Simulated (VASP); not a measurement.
# C in VASP: notebook

C is run at these levels: PBE+D3(BJ); tasks: single point.

Everything below comes from runs of VASP 6.6.1. Logs are shortened: lines on timing, memory, paths and dates and some standing lists are left out, and cuts for length are marked.

### 1 The cell of the first run

The cell holds a slab with vacuum, 4 atoms: a = 2.466 Å, b = 2.466 Å, c = 17.500 Å, α = 90.00°, β = 90.00°, γ = 120.00°.

### 2 Single point, PBE+D3(BJ)

INCAR

```
ALGO = Normal
DIPOL = 0.5 0.5 0.349
EDIFF = 1E-6
ENCUT = 520
GGA = PE
GGA_COMPAT = F
IDIPOL = 3
ISIF = 2
ISMEAR = -5
IVDW = 12
LASPH = T
LCHARG = T
LDIPOL = T
LELF = T
LREAL = F
LVACPOTAV = T
LVHAR = T
LWAVE = F
NBANDS = 16
NELM = 120
NELMDL = -8
PREC = Accurate
SIGMA = 0.1
```

KPOINTS

```
k-points
0
Gamma
  15 15 1
```

POSCAR

```
C
1.0
    2.4657005876      0.0000000000      0.0000000000
   -1.2328502938      2.1353593470      0.0000000000
    0.0000000000      0.0000000000     17.5000000000
C
4
Direct
    0.3333333333      0.6666666667      0.2571428571
    0.6666666667      0.3333333333      0.2571428571
    0.3333333333      0.6666666667      0.4405714286
    0.0000000000      1.0000000000      0.4405714286
```

Potentials or basis: VASP PAW PBE potentials, release 64 (C).

Run with:

```console
$ cat potpaw_PBE.64/C/POTCAR > POTCAR
$ mpirun -np 1 vasp_std > vasp.out
```

OUTCAR:

```text
EDIFF = 1E-6
   ENCUT = 520
   GGA = PE
   ISIF = 2
   ISMEAR = -5
   IVDW = 12
   LASPH = T
   LREAL = F
   NELM = 120
   NELMDL = -8
   PREC = Accurate
 IVDW          = 12

 ion  position               nearest neighbor table
   1  0.333  0.667  0.257-   2 1.42   2 1.42   2 1.42
   2  0.667  0.333  0.257-   1 1.42   1 1.42   1 1.42
   3  0.333  0.667  0.441-   4 1.42   4 1.42   4 1.42
   4  0.000  0.000  0.441-   3 1.42   3 1.42   3 1.42

  LATTYP: Found a hexagonal cell.
 ALAT       =     2.4657005876
 C/A-ratio  =     7.0973743073

  Lattice vectors:

 A1 = (   2.4657005876,   0.0000000000,   0.0000000000)
 A2 = (  -1.2328502938,   2.1353593470,   0.0000000000)
 A3 = (   0.0000000000,   0.0000000000,  17.5000000000)

Analysis of symmetry for initial positions (statically):
=====================================================================
 Subroutine PRICEL returns:
 Original cell was already a primitive cell.

 Routine SETGRP: Setting up the symmetry group for a
 hexagonal supercell.

 Subroutine GETGRP returns: Found 12 space group operations
 (whereof  6 operations were pure point group operations)
 out of a pool of 24 trial point group operations.

The static configuration has the point symmetry C_3v.
 The point group associated with its full space group is D_3d.

Analysis of symmetry for dynamics (positions and initial velocities):
=====================================================================
 Subroutine PRICEL returns:
 Original cell was already a primitive cell.

 Routine SETGRP: Setting up the symmetry group for a
 hexagonal supercell.

 Subroutine GETGRP returns: Found 12 space group operations
 (whereof  6 operations were pure point group operations)
 out of a pool of 24 trial point group operations.

The dynamic configuration has the point symmetry C_3v.
 The point group associated with its full space group is D_3d.

 Subroutine INISYM returns: Found 12 space group operations
 (whereof  6 operations are pure point group operations),
 and found     1 'primitive' translations

----------------------------------------------------------------------------------------

                                     Primitive cell

  volume of cell :      92.1402

  direct lattice vectors                    reciprocal lattice vectors
     2.465700588  0.000000000  0.000000000     0.405564246  0.234152627  0.000000000
    -1.232850294  2.135359347  0.000000000     0.000000000  0.468305253  0.000000000
     0.000000000  0.000000000 17.500000000     0.000000000  0.000000000  0.057142857

  length of vectors
     2.465700588  2.465700588 17.500000000     0.468305253  0.468305253  0.057142857

  position of ions in fractional coordinates (direct lattice)
     0.333333333  0.666666667  0.257142857
     0.666666667  0.333333333  0.257142857
     0.333333333  0.666666667  0.440571429
     0.000000000  0.000000000  0.440571429

  ion indices of the primitive-cell ions
   primitive index   ion index
                 1           1
                 2           2
                 3           3
                 4           4

----------------------------------------------------------------------------------------

 KPOINTS: k-points

Automatic generation of k-mesh.
 Grid dimensions read from file:
 generate k-points for:   15   15    1

 Generating k-lattice:

  Cartesian coordinates                     Fractional coordinates (reciprocal lattice)
     0.027037616  0.015610175  0.000000000     0.066666667  0.000000000  0.000000000
     0.000000000  0.031220350  0.000000000     0.000000000  0.066666667  0.000000000
     0.000000000  0.000000000  0.057142857     0.000000000  0.000000000  1.000000000

  Length of vectors
     0.031220350  0.031220350  0.057142857

  Shift w.r.t. Gamma in fractional coordinates (k-lattice)
     0.000000000  0.000000000  0.000000000

 TETIRR: Found    118 inequivalent tetrahedra from     1350

 Subroutine IBZKPT returns following result:
 ===========================================

 Found     27 irreducible k-points:

 Following reciprocal coordinates:
            Coordinates               Weight
  0.000000  0.000000  0.000000      1.000000
  0.066667  0.000000  0.000000      6.000000
  0.133333  0.000000  0.000000      6.000000
  0.200000  0.000000  0.000000      6.000000
  0.266667  0.000000  0.000000      6.000000
  0.333333  0.000000  0.000000      6.000000
[... 16 lines left out ...]
  0.333333  0.200000  0.000000     12.000000
  0.400000  0.200000  0.000000      6.000000
 [... further k-points ...]
   k-points           NKPTS =     27   k-points in BZ     NKDIM =     27   number of bands    NBANDS=     16
   number of dos      NEDOS =    301   number of ions     NIONS =      4
   total plane-waves  NPLWV =  45360
   dimension x,y,z NGX =    18 NGY =   18 NGZ =  140
   dimension x,y,z NGXF=    36 NGYF=   36 NGZF=  280
   ions per type =               4
   NGX,Y,Z   is equivalent  to a cutoff of  12.14, 12.14, 13.30 a.u.
   NGXF,Y,Z  is equivalent  to a cutoff of  24.27, 24.27, 26.60 a.u.
 SYSTEM =  unknown system
   PREC   = accura    normal or accurate (medium, high low for compatibility)
   ISTART =      0    job   : 0-new  1-cont  2-samecut
   ICHARG =      2    charge: 1-file 2-atom 10-const
   ISPIN  =      1    spin polarized calculation?
   LNONCOLLINEAR =      F non collinear calculations
   LSORBIT =      F    spin-orbit coupling
   LASPH  =      T    aspherical Exc in radial PAW
   ENCUT  =  520.0 eV  38.22 Ry    6.18 a.u.   4.58  4.58 32.54*2*pi/ulx,y,z
   NELM   =    120;   NELMIN=  2; NELMDL= -8     # of ELM steps
   EDIFF  = 0.1E-05   stopping-criterion for ELM
   LREAL  =      F    real-space projection
[... 7 lines left out ...]
   TEBEG  =    0.0;   TEEND  =   0.0 temperature during run
   PSTRESS=    0.0 pullay stress
   NELECT =      16.0000    total number of electrons
   NUPDOWN=      -1.0000    fix difference up-down
   EMIN   =  10.00;   EMAX   =-10.00  energy-range for DOS
   EFERMI =   0.00;   METHOD = LEGACY
   ISMEAR =    -5;   SIGMA  =   0.10  broadening in eV -4-tet -1-fermi 0-gaus
   EFERMI_NEDOS =   21; number of points for ismear=-14 and -15
   IALGO  =     38    algorithm
   IMIX   =      4    mixing-type and parameters
     AMIX     =   0.40;   BMIX     =  1.00
     AMIX_MAG =   1.60;   BMIX_MAG =  1.00
  volume/ion in A,a.u.               =      23.04       155.45
  Fermi-wavevector in a.u.,A,eV,Ry     =   0.913338  1.725959 11.349803  0.834187
  Thomas-Fermi vector in A             =   2.037838
   LORBIT       =      0    0 simple, 1 ext, 2 COOP (PROOUT), +10 PAW based schemes
   GGA     = PE    functional components
   LHFCALC =     F    Hartree Fock is set to
   AEXX    =    0.0000 exact exchange contribution
   IVDW    =    12    specifies the selected vdW correction
   LEPSILON=     F    determine dielectric tensor
   LRPA    =     F    only Hartree local field effects (RPA)
 non-spin polarized calculation
 Fermi weights with tetrahedron method with Bloechl corrections
  energy-cutoff  :      520.00
  volume of cell :       92.14
 maximum number of plane-waves:      2521
   NGX =  9   NGY =  9   NGZ = 65

 dipolmoment           0.000000      0.000000      0.000354 electrons x Angstroem

 number of electron      15.9999996 magnetization

 dipolmoment           0.000000      0.000000     -0.000001 electrons x Angstroem

 Free energy of the ion-electron system (eV)
  ---------------------------------------------------
  ext. energy  EPLUGINS =         0.00000000
  ---------------------------------------------------
  free energy    TOTEN  =       -36.85042830 eV

  energy without entropy =      -36.85042830  energy(sigma->0) =      -36.85042830

 E-fermi :  -0.8570     XC(G=0):  -4.4038

 val. band max:       -0.8570148836   @ k =   0.3333   0.3333   0.0000
 cond. band min:      -0.8570057879   @ k =   0.3333   0.3333   0.0000
 fundamental gap:      0.0000090958
 Fermi energy:        -0.8570371582

 k-point     1 :       0.0000    0.0000    0.0000
  band No.  band energies     occupation
      1     -20.4652      2.00000
      2     -20.2547      2.00000
      3      -9.0392      2.00000
      4      -7.8328      2.00000
      5      -3.8801      2.00000
      6      -3.8801      2.00000
[... 8 lines left out ...]
     15       7.4593      0.00000
     16       7.4975      0.00000

 k-point     2 :       0.0667    0.0000    0.0000
  band No.  band energies     occupation
      1     -20.3594      2.00000
      2     -20.1502      2.00000
      3      -8.9118      2.00000
      4      -7.7101      2.00000
      5      -4.3085      2.00000
      6      -4.2863      2.00000
[... 8 lines left out ...]
     15       7.5593      0.00000
     16       7.9102      0.00000

 k-point     3 :       0.1333    0.0000    0.0000
  band No.  band energies     occupation
      1     -20.0430      2.00000
      2     -19.8375      2.00000
      3      -8.5314      2.00000
      4      -7.3444      2.00000
      5      -5.4447      2.00000
      6      -5.4061      2.00000
[... 8 lines left out ...]
     15       7.6131      0.00000
     16       9.0570      0.00000

 k-point     4 :       0.2000    0.0000    0.0000
  band No.  band energies     occupation
      1     -19.5181      2.00000
      2     -19.3189      2.00000
      3      -7.9043      2.00000
      4      -7.0016      2.00000
      5      -6.9439      2.00000
      6      -6.7430      2.00000
[... 8 lines left out ...]
     15       7.4840      0.00000
     16       7.6842      0.00000
[... 324 lines left out ...]
 k-point    22 :       0.2667    0.2000    0.0000
  band No.  band energies     occupation
      1     -16.6596      2.00000
      2     -16.4957      2.00000
      3     -11.0968      2.00000
      4     -11.0202      2.00000
      5      -9.1455      2.00000
      6      -9.0892      2.00000
[... 8 lines left out ...]
     15      10.1751      0.00000
     16      10.6136      0.00000

 k-point    23 :       0.3333    0.2000    0.0000
  band No.  band energies     occupation
      1     -15.5073      2.00000
      2     -15.3611      2.00000
      3     -12.5328      2.00000
      4     -12.4302      2.00000
      5      -9.5799      2.00000
      6      -9.5083      2.00000
[... 8 lines left out ...]
     15      10.7176      0.00000
     16      11.1235      0.00000

 k-point    24 :       0.4000    0.2000    0.0000
  band No.  band energies     occupation
      1     -14.5486      2.00000
      2     -14.4723      2.00000
      3     -13.5384      2.00000
      4     -13.4904      2.00000
      5      -9.7146      2.00000
      6      -9.6392      2.00000
[... 8 lines left out ...]
     15      11.1357      0.00000
     16      11.2615      0.00000

 [... further k-points ...]

------------------------ aborting loop because EDIFF is reached ----------------------------------------

 Edisp (eV)   -0.49419

 E8    (eV) :    -0.1485

  FORCE on cell =-STRESS in cart. coord.  units (eV):
  Direction    XX          YY          ZZ          XY          YZ          ZX
  --------------------------------------------------------------------------------------
  -------------------------------------------------------------------------------------
  Total       0.09367     0.09367     0.24078     0.00000     0.00000     0.00000
  in kB       1.62884     1.62884     4.18687     0.00000     0.00000     0.00000
  external pressure =        2.48 kB  Pullay stress =        0.00 kB

 VOLUME and BASIS-vectors are now :
 -----------------------------------------------------------------------------
  energy-cutoff  :      520.00
  volume of cell :       92.14
      direct lattice vectors                 reciprocal lattice vectors
     2.465700588  0.000000000  0.000000000     0.405564246  0.234152627  0.000000000
    -1.232850294  2.135359347  0.000000000     0.000000000  0.468305253  0.000000000
     0.000000000  0.000000000 17.500000000     0.000000000  0.000000000  0.057142857

 POSITION                                       TOTAL-FORCE (eV/Angst)
 -----------------------------------------------------------------------------------
     -0.00000      1.42357      4.50000        -0.000000      0.000000     -0.026174
      1.23285      0.71179      4.50000         0.000000     -0.000000     -0.056616
     -0.00000      1.42357      7.71000         0.000000     -0.000000      0.026174
      0.00000      0.00000      7.71000        -0.000000      0.000000      0.056616
 -----------------------------------------------------------------------------------
    total drift:                                0.000000      0.000000     -0.000051

  FREE ENERGIE OF THE ION-ELECTRON SYSTEM (eV)
  ---------------------------------------------------
  free  energy   TOTEN  =       -37.3446166529 eV

  energy  without entropy=      -37.3446166529  energy(sigma->0) =      -37.34461665

 vacuum level on the upper side and lower side of the slab         3.443         3.443
```

Run time: 51 s. Hardware: 1 thread of Intel Xeon 8481C, shared host; peak memory 0.21 GiB.

Results:

| Quantity | Value |
| --- | --- |
| Free energy | -37.3446 eV |
| Largest force | 0.057 eV/Å |
| Band gap on the k mesh | zero (filled and empty bands touch) |
| Dispersion energy per atom | -0.124 eV |

Forces in eV/Å, atoms in the order of the input:
```
C    0.000  0.000 -0.026
C    0.000  0.000 -0.057
C    0.000  0.000  0.026
C    0.000  0.000  0.057
```

Caveat: tetrahedron occupations give inexact forces and stress in metals.

### 3 Single point, PBE+D3(BJ)

INCAR

```
SYSTEM = C
PREC = Accurate
ENCUT = 520
EDIFF = 1E-6
ISMEAR = 0
SIGMA = 0.1
LREAL = .FALSE.
LASPH = .TRUE.
NELM = 120
ALGO = Normal
ISIF = 2
LWAVE = .FALSE.
LCHARG = .FALSE.
LDIPOL = .TRUE.
IDIPOL = 3
DIPOL = 0.5 0.5 0.349
GGA = PE
IVDW = 12
NBANDS = 16
GGA_COMPAT = .FALSE.
NELMDL = -8
```

KPOINTS

```
Automatic mesh
0
G
  15 15 1
  0 0 0
```

POSCAR is that of step 2.

Potentials or basis: VASP PAW PBE potentials, release 64 (C).

Run with:

```console
$ cat potpaw_PBE.64/C/POTCAR > POTCAR
$ mpirun -np 1 vasp_std > vasp.out
```

Wall time 60 s (1 thread of Intel Xeon 8481C, shared host); peak memory 0.21 GiB.

Results (log left out):

```yaml
Free_energy: -37.3456 eV
Largest_force: 0.057 eV/Å
Band_gap_on_the_k_mesh: zero (filled and empty bands touch)
Dispersion_energy_per_atom: -0.124 eV
```

Forces in eV/Å, atoms in the order of the input:
```
C    0.000  0.000 -0.026
C    0.000  0.000 -0.057
C    0.000  0.000  0.026
C    0.000  0.000  0.057
```

Levels at points of the mesh, in eV from the Fermi level:
```
           k point  band 4  band 5  band 6  band 7  band 8  band 9  band 10  band 11  band 12  band 13
(0.00, 0.00, 0.00)   -6.98   -3.02   -3.02   -3.01   -3.01    3.47     3.90     4.83     6.53     6.96
```

### 4 Single point, PBE+D3(BJ)

INCAR

```
  PREC = Accurate
  ENCUT = 520
  EDIFF = 1E-6
  ISMEAR = 0
  SIGMA = 0.1
  LREAL = False
  LASPH = True
  NELM = 120
  ALGO = Normal
  ISIF = 2
  LWAVE = False
  LCHARG = False
  LDIPOL = True
  IDIPOL = 3
  DIPOL = 0.5 0.5 0.349
  GGA = PE
  IVDW = 12
  NBANDS = 16
  GGA_COMPAT = False
  NELMDL = -8
```

KPOINTS

```
Automatic mesh
0
Gamma
  15 15 1
```

POSCAR is that of step 3.

Run with:

```console
$ cat potpaw_PBE.64/C/POTCAR > POTCAR
$ mpirun -np 1 vasp_std > vasp.out
```

It took 64 s on 1 thread of Intel Xeon (Emerald Rapids), shared host; peak memory 0.21 GiB.

It converged, with:

| Item | Value |
| --- | --- |
| Free energy | -37.3456 eV |
| Largest force | 0.057 eV/Å |
| Band gap on the k mesh | zero (filled and empty bands touch) |
| Dispersion energy per atom | -0.124 eV |

Forces in eV/Å, atoms in the order of the input:
```
C    0.000  0.000 -0.026
C    0.000  0.000 -0.057
C    0.000  0.000  0.026
C    0.000  0.000  0.057
```

Levels at points of the mesh, in eV from the Fermi level:
```tsv
k point	band 4	band 5	band 6	band 7	band 8	band 9	band 10	band 11	band 12	band 13
(0.00, 0.00, 0.00)	-6.98	-3.02	-3.02	-3.01	-3.01	3.47	3.90	4.83	6.53	6.96
```
